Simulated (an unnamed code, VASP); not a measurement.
# Two plane-wave programs on Ge

```
Ge
1.0
     4.01228    0.00000    0.00000
    -2.00614    3.47474    0.00000
     0.00000    0.00000   20.09500
Ge
4
Cartesian
  0.0000 1.1582 7.9895
  0.0000 3.4747 8.7204
  0.0000 3.4747 11.3746
  2.0061 2.3165 12.1055
```

Alike in both runs: functional r2SCAN; k mesh 9 × 9 × 1; occupations fermi-dirac, width 0.02 eV; no spin polarisation.

The unnamed code relaxed the structure, and its values are those at the end. VASP's run is a single point on that final structure, the one shown.

|  | VASP | unnamed code |
| --- | --- | --- |
| version | VASP 6.6.1 | unnamed code |
| potentials or method | VASP PAW PBE potentials, release 64 (Ge_d) | PAW with the unnamed code's default frozen-core files, scalar-relativistic |
| plane-wave cutoff (eV) | 520 | 500 |
| valence electrons in the cell | 56 | 56 |

```csv
,VASP,unnamed code,unnamed code less VASP
rms of the force components (eV/Å),0.008,0.001,-0.0065
```

VASP's potentials were made for PBE, not for r2SCAN. With one functional, cell and mesh, what is left measures potentials, basis and numerics. The unnamed code's warnings: stress scf threshold loose.

Cost of the runs:

- unnamed code: 96 s of wall time on 1 thread of an Intel Xeon Platinum 8488C (Sapphire Rapids), started by `dft run input.yaml --threads 1 --pin off --max-ram 3584MiB --backend cpu --events-out ev --progress --plain --runs-dir out`.

Each run was timed once on a shared host, so it is rough. The unnamed code's time covers its whole relaxation, of 6 steps. The unnamed code was a development build. These times show the scale of the cost.
